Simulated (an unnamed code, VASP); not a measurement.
**One calculation of GeSb2Te4, two programs**

```
Ge Sb Te
1.0
     0.00000    6.30189    6.30189
     6.30189    0.00000    6.30189
     6.30189    6.30189    0.00000
Ge Sb Te
1 2 4
Direct
  0.75000 0.75000 0.75000
  0.50000 0.50000 0.50000
  0.00000 0.00000 0.00000
  0.62923 0.11230 0.62923
  0.62923 0.62923 0.62923
  0.11230 0.62923 0.62923
  0.62923 0.62923 0.11230
```

Alike in both runs: functional PBE; k mesh 6 × 6 × 6; occupations gaussian, width 0.1 eV; no spin polarisation.

The unnamed code relaxed the structure, and its values are those at the end. VASP's run is a single point on that final structure, the one shown.

|  | VASP | unnamed code |
| --- | --- | --- |
| version | VASP 6.6.1 | unnamed code |
| potentials or method | VASP PAW PBE potentials, release 64 (Ge_d, Sb, Te) | scalar-relativistic, plane waves, PAW |
| plane-wave cutoff (eV) | 520 | 420 |
| valence electrons in the cell | 48 | 108 |

|  | VASP | unnamed code | unnamed code less VASP |
| --- | --- | --- | --- |
| gap on the k mesh at the Fermi level (eV) | none | none | - |
| pressure (GPa) | 0.0 | 0.0 | 0.00 |

A gap of «none» marks a metal or a gap that the smearing closes. VASP's potentials hold 48 valence electrons a cell and the unnamed code's 108, so a difference there can come from the potentials and not from the codes. The unnamed code's warnings: xc potential rough in thin density.

Neither program's run includes spin-orbit coupling.

How long it took:

- unnamed code: 220 s of wall time on 1 thread of an AMD EPYC 7R13 (Zen 3), started by `dft run input.yaml --threads 1 --pin off --max-ram 2560MiB --backend cpu --events-out ev --progress --plain --runs-dir out`.

Each time is that of a single run on a host shared with other jobs, which can slow it. The unnamed code's time covers its whole relaxation, of 5 steps. The unnamed code was a development build. These times show the scale of the cost.
